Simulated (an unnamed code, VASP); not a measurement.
## One calculation of GaBiSe4, two programs

```
CELL_PARAMETERS angstrom
0.00000 4.44829 4.44829
4.44829 0.00000 4.44829
4.44829 4.44829 0.00000
ATOMIC_POSITIONS crystal
Ga 0.00000 0.00000 0.00000
Bi 0.75000 0.75000 0.75000
Se 0.87484 0.37505 0.37505
Se 0.37505 0.37505 0.37505
Se 0.37505 0.87484 0.37505
Se 0.37505 0.37505 0.87484
```

Change from the starting cell: species swapped into the LaErAl4 type (F-43m, No. 216).

Alike in both runs: task relaxation of cell and atoms; functional PBE; k mesh 4 × 4 × 4; occupations gaussian, width 0.1 eV; no spin polarisation.

|  | VASP | unnamed code |
| --- | --- | --- |
| version | VASP 6.6.1 | unnamed code |
| potentials or method | VASP PAW PBE potentials, release 64 (Ga_d, Bi_d, Se), cutoff 600 eV | scalar-relativistic, plane waves, PAW |
| valence electrons in the cell | 52 | 92 |

```csv
,VASP,unnamed code,unnamed code less VASP
"gap on the k mesh at the Fermi level, each at its own relaxed structure (eV)",none,none,-
relaxed volume (Å³/atom),24.39,24.54,+0.150
relaxed cell length with the largest relative difference (Å),5.915,5.927,+0.0121
```

A gap of «none» marks a metal or a gap that the smearing closes. VASP's potentials hold 52 valence electrons a cell and the unnamed code's 92, so a difference there can come from the potentials and not from the codes.

Spin-orbit coupling is off throughout. Noted on VASP's run: the volume moved by over 15 %.

Cost of the runs:

- unnamed code: 57 s of wall time on 1 thread of an AMD EPYC (Zen 3), started by `dft run input.yaml --threads 1 --pin off --max-ram 2560MiB --backend cpu --events-out ev --progress --plain --runs-dir out`.

Each time is that of a single run on a shared host, so it is rough. The unnamed code's time covers its whole relaxation, of 5 steps. The unnamed code was a development build.
